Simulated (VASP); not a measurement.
GaAs, 2 atoms in the cell. The structure is trigonal, space group R3m (No. 160). Conventional cell: a = 3.997 Å, b = 3.997 Å, c = 9.791 Å, α = 90.00°, β = 90.00°, γ = 120.00°. Within 3.2 Å of Ga (site symmetry 3m) lie 4 As at 2.43 to 2.50 Å. Within 3.2 Å of As (site symmetry 3m) lie 4 Ga at 2.43 to 2.50 Å. 

| Quantity | Value |
| --- | --- |
| Program | VASP 6.6.1 |
| Task | relaxation of the atoms |
| Functional | HSE06 |
| Potentials or basis | VASP PAW PBE potentials, release 64 (Ga_d, As) |
| Cutoff | 450 eV |
| k mesh | 3 × 3 × 3 |
| Occupations | gaussian, width 0.01 eV |
| Spin | no spin polarisation |
| Dipole correction | no |
| Grid for exact exchange (PRECFOCK) | Normal |
| Further INCAR settings | ALGO = Normal; EDIFF = 1e-07; IBRION = 2; EDIFFG = -0.01; NSW = 80 |
| Share of exact exchange | 0.25 |
| Screening parameter | 0.2079 1/Å |

Potentials or basis: VASP PAW PBE potentials, release 64 (Ga_d, As).

Launch:

```bash
$ cat potpaw_PBE.64/Ga_d/POTCAR potpaw_PBE.64/As/POTCAR > POTCAR
$ cp INCAR.step1 INCAR
$ mpirun -np 1 vasp_std > vasp.out
$ cp INCAR.step2 INCAR
$ mpirun -np 1 vasp_std > vasp.out
```

Hardware: 1 thread of Intel(R) Xeon(R) Processor (Emerald Rapids), with other jobs on the host.

Q: How long does it take, and how much memory?

A: It took 5.5 min on 1 thread of Intel(R) Xeon(R) Processor (Emerald Rapids) (shared host), peak memory 0.28 GiB. Counts: k points 6, ion steps 3.
